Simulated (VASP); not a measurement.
The system is MgRe.

```
CELL_PARAMETERS angstrom
3.14105 0.00000 0.00000
-1.57052 2.72023 0.00000
0.00000 0.00000 4.50597
ATOMIC_POSITIONS crystal
Mg 0.00000 0.00000 0.50000
Re 0.00000 0.00000 0.00000
```

The cell was generated, and may not be a known phase.

- Program: VASP 6.6.1
- Task: relaxation of cell and atoms
- Functional: PBE
- Potentials or basis: VASP PAW PBE potentials, release 64 (Mg, Re)
- Cutoff: 600 eV
- k mesh: 7 × 7 × 4
- Occupations: gaussian, width 0.2 eV
- Spin: no spin polarisation

At the start: pressure 1.3 GPa; volume 19.25 Å³/atom.

Task: How do energy, volume and symmetry change on relaxing?

Result: Over 8 steps the energy falls by 1175.3 meV/atom and the volume is 17.41 Å³/atom (-9.5 %); space group P6/mmm (No. 191, to 0.1 Å) before and after.

The path:
```
step  energy change (eV)  largest force (eV/Å)  pressure (GPa)  volume (Å³)
   1              0.0000                0.0000            1.31        38.50
   2             -1.1615                0.0000           28.03        35.19
   3             -2.2640                0.0000           -8.85        37.74
   4             -2.2615                0.0000           -9.17        37.78
   5             -2.2342                0.0000           12.51        32.71
   6             -2.3394                0.0000           -0.74        35.30
   7             -2.3394                0.0000           -0.54        35.25
   8             -2.3506                0.0000            0.09        34.83
```

Final structure:
```cif
data_structure
_symmetry_space_group_name_H-M 'P 1'
_symmetry_Int_Tables_number 1
_cell_length_a 2.7627
_cell_length_b 2.7627
_cell_length_c 5.2692
_cell_angle_alpha 90.000
_cell_angle_beta 90.000
_cell_angle_gamma 120.000
_cell_volume 34.83
loop_
_atom_site_label
_atom_site_type_symbol
_atom_site_fract_x
_atom_site_fract_y
_atom_site_fract_z
_atom_site_occupancy
Mg1 Mg 0.00000 0.00000 0.50000 1
Re1 Re 0.00000 0.00000 0.00000 1
```

Caveat: a cell axis changed by over 15 % at a fixed basis, so the end point is rough.

Run time: the PBE cell relaxation behind this (2 atoms in its input) needed 56 s on one MPI rank of Intel Xeon 8481C. Launch command: `mpirun -np 1 vasp_std > vasp.out`. The host was shared with other jobs.
